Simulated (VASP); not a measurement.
# SnO: single point with PBE+D3(BJ)

System: SnO, a slab with vacuum.

```
Sn O
1.0
     3.82017    0.00000    0.00000
     0.00000    3.82017    0.00000
     0.00000    0.00000   22.22607
Sn O
4 4
Direct
  0.50000 0.00000 0.20246
  0.00000 0.50000 0.30878
  0.25000 0.75000 0.50675
  0.75000 0.25000 0.61307
  0.00000 0.00000 0.25562
  0.50000 0.50000 0.25562
  0.75000 0.75000 0.55991
  0.25000 0.25000 0.55991
```

```yaml
Program: VASP 6.6.1
Task: single point
Functional: PBE
Dispersion: D3(BJ)
Potentials_or_basis: VASP PAW PBE potentials, release 64 (Sn_d, O)
Cutoff: 520 eV
k_mesh: 7 × 7 × 1
Occupations: gaussian, width 0.05 eV
Spin: no spin polarisation
Dipole_correction: yes
Further_INCAR_settings: ALGO = Normal; EDIFF = 1e-06; NBANDS = 50; NELMDL = -8
```

- Largest force: 0.140 eV/Å
- Band gap on the k mesh: 2.58 eV (least direct gap 2.61 eV)
- Dispersion energy per atom: -0.153 eV

Forces in eV/Å, atoms in the order of the input:
```
Sn  -0.002 -0.002 -0.084
Sn  -0.011 -0.011  0.139
Sn   0.011  0.011 -0.139
Sn   0.002  0.002  0.084
O    0.005 -0.013  0.005
O   -0.013  0.005  0.005
O    0.013 -0.005 -0.005
O   -0.005  0.013 -0.005
```

Levels at points of the mesh, in eV from the valence-band top:
```csv
k point,band 36,band 37,band 38,band 39,band 40,band 41,band 42,band 43,band 44,band 45
"(0.00, 0.00, 0.00)",-1.89,-1.89,-1.89,-0.50,-0.03,2.58,2.92,2.92,3.73,4.92
```

It took 8.1 min on 1 thread of Oxide Virtual Turin-like Processor, on a shared host, peak memory 0.43 GiB.

Caveat: spin-orbit coupling is left out, which moves the levels of the heavy elements.
